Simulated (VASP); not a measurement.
# Ir (Im-3m) in VASP: single point with PBE+D3(BJ)

Aim: the single point of Ir with PBE+D3(BJ).

Program: VASP 6.6.1. These are calculated values, not measurements. Logs are shortened: lines on timing, memory, paths and dates and some standing lists are left out, and cuts for length are marked.

## 1. The cell of the first run

Symmetry: Im-3m, No. 229, cubic system. Conventional cell: a = 3.085 Å, b = 3.085 Å, c = 3.085 Å, α = 90.00°, β = 90.00°, γ = 90.00°. Within 3.5 Å of Ir (site symmetry m-3m) lie 14 Ir at 2.67 to 3.08 Å.

This isn't the form of Ir at room conditions, which is fcc.

## 2. Single point, PBE+D3(BJ)

INCAR

```
PREC     = Accurate       # precision mode
ENCUT    = 500            # plane-wave cutoff, eV
EDIFF    = 1E-6           # SCF threshold, eV
ISMEAR   = 0              # smearing method
SIGMA    = 0.1            # smearing width, eV
LREAL    = F              # projectors in reciprocal space
LASPH    = T              # aspherical terms in the spheres
NELM     = 120            # most SCF steps
ALGO     = Normal         # electronic algorithm
ISIF     = 2              # what is computed and relaxed
LWAVE    = F              # write WAVECAR
LCHARG   = F              # write CHGCAR
GGA      = PE             # functional
IVDW     = 12             # dispersion correction
NBANDS   = 10             # bands
GGA_COMPAT= F
```

KPOINTS

```
Automatic mesh
0
Gamma
  20 20 20
```

POSCAR

```
Ir
1.0
   -1.5423541031      1.5423541031      1.5423541031
    1.5423541031     -1.5423541031      1.5423541031
    1.5423541031      1.5423541031     -1.5423541031
Ir
1
Direct
    0.0000000000      0.0000000000      0.0000000000
```

Potentials or basis: VASP PAW PBE potentials, release 64 (Ir).

Launch:

```
cat potpaw_PBE.64/Ir/POTCAR > POTCAR
mpirun -np 1 vasp_std > vasp.out
```

OUTCAR:

```text
PREC = Accurate
   ENCUT = 500
   EDIFF = 1E-6
   ISMEAR = 0
   LREAL = F
   LASPH = T
   NELM = 120
   ISIF = 2
   GGA = PE
   IVDW = 12
 IVDW          = 12

 ion  position               nearest neighbor table
   1  0.000  0.000  0.000-

  LATTYP: Found a body centered cubic cell.
 ALAT       =     3.0847082062

  Lattice vectors:

 A1 = (  -1.5423541031,   1.5423541031,   1.5423541031)
 A2 = (   1.5423541031,  -1.5423541031,   1.5423541031)
 A3 = (   1.5423541031,   1.5423541031,  -1.5423541031)

Analysis of symmetry for initial positions (statically):
=====================================================================
 Subroutine PRICEL returns:
 Original cell was already a primitive cell.

 Routine SETGRP: Setting up the symmetry group for a
 body centered cubic supercell.

 Subroutine GETGRP returns: Found 48 space group operations
 (whereof 48 operations were pure point group operations)
 out of a pool of 48 trial point group operations.

The static configuration has the point symmetry O_h .

Analysis of symmetry for dynamics (positions and initial velocities):
=====================================================================
 Subroutine PRICEL returns:
 Original cell was already a primitive cell.

 Routine SETGRP: Setting up the symmetry group for a
 body centered cubic supercell.

 Subroutine GETGRP returns: Found 48 space group operations
 (whereof 48 operations were pure point group operations)
 out of a pool of 48 trial point group operations.

The dynamic configuration has the point symmetry O_h .

 Subroutine INISYM returns: Found 48 space group operations
 (whereof 48 operations are pure point group operations),
 and found     1 'primitive' translations

----------------------------------------------------------------------------------------

                                     Primitive cell

  volume of cell :      14.6762

  direct lattice vectors                    reciprocal lattice vectors
    -1.542354103  1.542354103  1.542354103     0.000000000  0.324179771  0.324179771
     1.542354103 -1.542354103  1.542354103     0.324179771  0.000000000  0.324179771
     1.542354103  1.542354103 -1.542354103     0.324179771  0.324179771  0.000000000

  length of vectors
     2.671435670  2.671435670  2.671435670     0.458459429  0.458459429  0.458459429

  position of ions in fractional coordinates (direct lattice)
     0.000000000  0.000000000  0.000000000

  ion indices of the primitive-cell ions
   primitive index   ion index
                 1           1

----------------------------------------------------------------------------------------

 KPOINTS: Automatic mesh

Automatic generation of k-mesh.
 Grid dimensions read from file:
 generate k-points for:   20   20   20

 Generating k-lattice:

  Cartesian coordinates                     Fractional coordinates (reciprocal lattice)
     0.000000000  0.016208989  0.016208989     0.050000000  0.000000000  0.000000000
     0.016208989  0.000000000  0.016208989     0.000000000  0.050000000  0.000000000
     0.016208989  0.016208989  0.000000000     0.000000000  0.000000000  0.050000000

  Length of vectors
     0.022922971  0.022922971  0.022922971

  Shift w.r.t. Gamma in fractional coordinates (k-lattice)
     0.000000000  0.000000000  0.000000000

 Subroutine IBZKPT returns following result:
 ===========================================

 Found    256 irreducible k-points:

 Following reciprocal coordinates:
            Coordinates               Weight
  0.000000  0.000000  0.000000      1.000000
  0.050000  0.000000  0.000000     12.000000
  0.100000  0.000000  0.000000     12.000000
  0.150000  0.000000  0.000000     12.000000
  0.200000  0.000000  0.000000     12.000000
  0.250000  0.000000  0.000000     12.000000
[... 16 lines left out ...]
  0.200000  0.100000 -0.000000     48.000000
  0.250000  0.100000  0.000000     48.000000
 [... further k-points ...]
   k-points           NKPTS =    256   k-points in BZ     NKDIM =    256   number of bands    NBANDS=     10
   number of dos      NEDOS =    301   number of ions     NIONS =      1
   total plane-waves  NPLWV =   8000
   dimension x,y,z NGX =    20 NGY =   20 NGZ =   20
   dimension x,y,z NGXF=    40 NGYF=   40 NGZF=   40
   ions per type =               1
   NGX,Y,Z   is equivalent  to a cutoff of  12.45, 12.45, 12.45 a.u.
   NGXF,Y,Z  is equivalent  to a cutoff of  24.89, 24.89, 24.89 a.u.
 SYSTEM =  unknown system
   PREC   = accura    normal or accurate (medium, high low for compatibility)
   ISTART =      0    job   : 0-new  1-cont  2-samecut
   ICHARG =      2    charge: 1-file 2-atom 10-const
   ISPIN  =      1    spin polarized calculation?
   LNONCOLLINEAR =      F non collinear calculations
   LSORBIT =      F    spin-orbit coupling
   LASPH  =      T    aspherical Exc in radial PAW
   ENCUT  =  500.0 eV  36.75 Ry    6.06 a.u.   4.87  4.87  4.87*2*pi/ulx,y,z
   NELM   =    120;   NELMIN=  2; NELMDL= -5     # of ELM steps
   EDIFF  = 0.1E-05   stopping-criterion for ELM
   LREAL  =      F    real-space projection
   EDIFFG = 0.1E-04   stopping-criterion for IOM
   NSW    =      0    number of steps for IOM
   IBRION =     -1    ionic relax: 0-MD 1-quasi-New 2-CG
   NFREE  =      0    steps in history (QN), initial steepest desc. (CG)
   ISIF   =      2    stress and relaxation
   ISYM   =      2    0-nonsym 1-usesym 2-fastsym
   POTIM  = 0.5000    time-step for ionic-motion
   TEBEG  =    0.0;   TEEND  =   0.0 temperature during run
   PSTRESS=    0.0 pullay stress
   NELECT =       9.0000    total number of electrons
   NUPDOWN=      -1.0000    fix difference up-down
   EMIN   =  10.00;   EMAX   =-10.00  energy-range for DOS
   EFERMI =   0.00;   METHOD = LEGACY
   ISMEAR =     0;   SIGMA  =   0.10  broadening in eV -4-tet -1-fermi 0-gaus
   EFERMI_NEDOS =   21; number of points for ismear=-14 and -15
   IALGO  =     38    algorithm
   IMIX   =      4    mixing-type and parameters
     AMIX     =   0.40;   BMIX     =  1.00
     AMIX_MAG =   1.60;   BMIX_MAG =  1.00
  volume/ion in A,a.u.               =      14.68        99.04
  Fermi-wavevector in a.u.,A,eV,Ry     =   1.390865  2.628353 26.320536  1.934505
  Thomas-Fermi vector in A             =   2.514759
   LORBIT       =      0    0 simple, 1 ext, 2 COOP (PROOUT), +10 PAW based schemes
   GGA     = PE    functional components
   LHFCALC =     F    Hartree Fock is set to
   AEXX    =    0.0000 exact exchange contribution
   IVDW    =    12    specifies the selected vdW correction
   LEPSILON=     F    determine dielectric tensor
   LRPA    =     F    only Hartree local field effects (RPA)
 non-spin polarized calculation
 Gauss-broadening in eV      SIGMA  =   0.10
  energy-cutoff  :      500.00
  volume of cell :       14.68
 maximum number of plane-waves:       386
   NGX =  9   NGY =  9   NGZ =  9

 number of electron       9.0000001 magnetization

 Free energy of the ion-electron system (eV)
  ---------------------------------------------------
  ext. energy  EPLUGINS =         0.00000000
  ---------------------------------------------------
  free energy    TOTEN  =        -8.21127803 eV

  energy without entropy =       -8.19619389  energy(sigma->0) =       -8.20373596

 E-fermi :   9.5557     XC(G=0): -13.7508

 val. band max:        9.5551784981   @ k =  -0.2500   0.4000   0.1000
 cond. band min:       9.5573381569   @ k =   0.3000   0.2500   0.1000
 fundamental gap:      0.0021596588
 Fermi energy:         9.5556912423

 k-point     1 :       0.0000    0.0000    0.0000
  band No.  band energies     occupation
      1      -0.9377      2.00000
      2       6.0169      2.00000
      3       6.0169      2.00000
      4       6.0169      2.00000
      5       9.0260      2.00000
      6       9.0260      2.00000
      7      26.4948      0.00000
      8      26.4948      0.00000
      9      26.4948      0.00000
     10      37.2955      0.00000

 k-point     2 :       0.0500    0.0000    0.0000
  band No.  band energies     occupation
      1      -0.8240      2.00000
      2       5.9643      2.00000
      3       6.0142      2.00000
      4       6.1168      2.00000
      5       8.9522      2.00000
      6       9.0294      2.00000
      7      26.5637      0.00000
      8      26.6499      0.00000
      9      26.6724      0.00000
     10      36.0108      0.00000

 k-point     3 :       0.1000    0.0000    0.0000
  band No.  band energies     occupation
      1      -0.4912      2.00000
      2       5.8148      2.00000
      3       5.9975      2.00000
      4       6.4134      2.00000
      5       8.7709      2.00000
      6       9.0413      2.00000
      7      26.7164      0.00000
      8      27.0101      0.00000
      9      27.1939      0.00000
     10      34.3739      0.00000

 k-point     4 :       0.1500    0.0000    0.0000
  band No.  band energies     occupation
      1       0.0319      2.00000
      2       5.5907      2.00000
      3       5.9511      2.00000
      4       6.8965      2.00000
      5       8.5801      2.00000
      6       9.0665      2.00000
      7      26.7697      0.00000
      8      27.2141      0.00000
      9      28.0281      0.00000
     10      33.2045      0.00000

 k-point     5 :       0.2000    0.0000    0.0000
  band No.  band energies     occupation
      1       0.6859      2.00000
      2       5.3217      2.00000
      3       5.8908      2.00000
      4       7.5475      2.00000
      5       8.4773      2.00000
      6       9.1098      2.00000
      7      26.4521      0.00000
      8      26.6632      0.00000
      9      29.1276      0.00000
     10      32.8454      0.00000

 k-point     6 :       0.2500    0.0000    0.0000
  band No.  band energies     occupation
      1       1.3589      2.00000
      2       5.0390      2.00000
      3       5.9206      2.00000
      4       8.3371      2.00000
      5       8.5001      2.00000
      6       9.1736      2.00000
      7      25.1952      0.00000
      8      25.7106      0.00000
      9      30.4315      0.00000
     10      33.0008      0.00000
[... 183 lines left out ...]
 k-point    21 :       0.1000    0.1000    0.0000
  band No.  band energies     occupation
      1       0.3365      2.00000
      2       5.5860      2.00000
      3       5.7284      2.00000
      4       7.2654      2.00000
      5       8.4260      2.00000
      6       9.1518      2.00000
      7      26.9625      0.00000
      8      27.3465      0.00000
      9      27.9449      0.00000
     10      32.1952      0.00000

 k-point    22 :       0.1500    0.1000    0.0000
  band No.  band energies     occupation
      1       0.9785      2.00000
      2       5.3574      2.00000
      3       5.5972      2.00000
      4       7.9666      2.00000
      5       8.3081      2.00000
      6       9.2422      1.99999
      7      26.5239      0.00000
      8      26.7276      0.00000
      9      28.6662      0.00000
     10      31.4107      0.00000

 k-point    23 :       0.2000    0.1000   -0.0000
  band No.  band energies     occupation
      1       1.6537      2.00000
      2       5.0859      2.00000
      3       5.5699      2.00000
      4       8.3039      2.00000
      5       8.8186      2.00000
      6       9.3385      1.99787
      7      25.0012      0.00000
      8      26.0070      0.00000
      9      29.5627      0.00000
     10      30.3283      0.00000

 k-point    24 :       0.2500    0.1000    0.0000
  band No.  band energies     occupation
      1       2.1938      2.00000
      2       4.8260      2.00000
      3       5.7852      2.00000
      4       8.4277      2.00000
      5       9.3914      1.97985
      6       9.8041      0.00044
      7      23.1173      0.00000
      8      25.0606      0.00000
      9      28.9097      0.00000
     10      30.9942      0.00000

 [... further k-points ...]

------------------------ aborting loop because EDIFF is reached ----------------------------------------

 Edisp (eV)   -0.70694

 E8    (eV) :    -0.3293

  FORCE on cell =-STRESS in cart. coord.  units (eV):
  Direction    XX          YY          ZZ          XY          YZ          ZX
  --------------------------------------------------------------------------------------
  -------------------------------------------------------------------------------------
  Total       0.05460     0.05460     0.05460     0.00000    -0.00000     0.00000
  in kB       5.96050     5.96050     5.96050     0.00000    -0.00000     0.00000
  external pressure =        5.96 kB  Pullay stress =        0.00 kB

 VOLUME and BASIS-vectors are now :
 -----------------------------------------------------------------------------
  energy-cutoff  :      500.00
  volume of cell :       14.68
      direct lattice vectors                 reciprocal lattice vectors
    -1.542354103  1.542354103  1.542354103     0.000000000  0.324179771  0.324179771
     1.542354103 -1.542354103  1.542354103     0.324179771  0.000000000  0.324179771
     1.542354103  1.542354103 -1.542354103     0.324179771  0.324179771  0.000000000

 POSITION                                       TOTAL-FORCE (eV/Angst)
 -----------------------------------------------------------------------------------
      0.00000      0.00000      0.00000         0.000000     -0.000000     -0.000000
 -----------------------------------------------------------------------------------
    total drift:                                0.000000     -0.000000      0.000000

  FREE ENERGIE OF THE ION-ELECTRON SYSTEM (eV)
  ---------------------------------------------------
  free  energy   TOTEN  =        -8.9182131237 eV

  energy  without entropy=       -8.9031289894  energy(sigma->0) =       -8.91067106
```

It took 22 s on 1 thread of Intel Xeon (Emerald Rapids), shared host; peak memory 0.17 GiB.

What came out:

```
Free energy                : -8.9182 eV
Pressure                   : 0.6 GPa
Band gap on the k mesh     : zero (an odd number of electrons rules out a gap without spin polarisation)
Dispersion energy per atom : -0.707 eV
```

Caveat: spin-orbit coupling is left out, which moves the levels of the heavy elements.
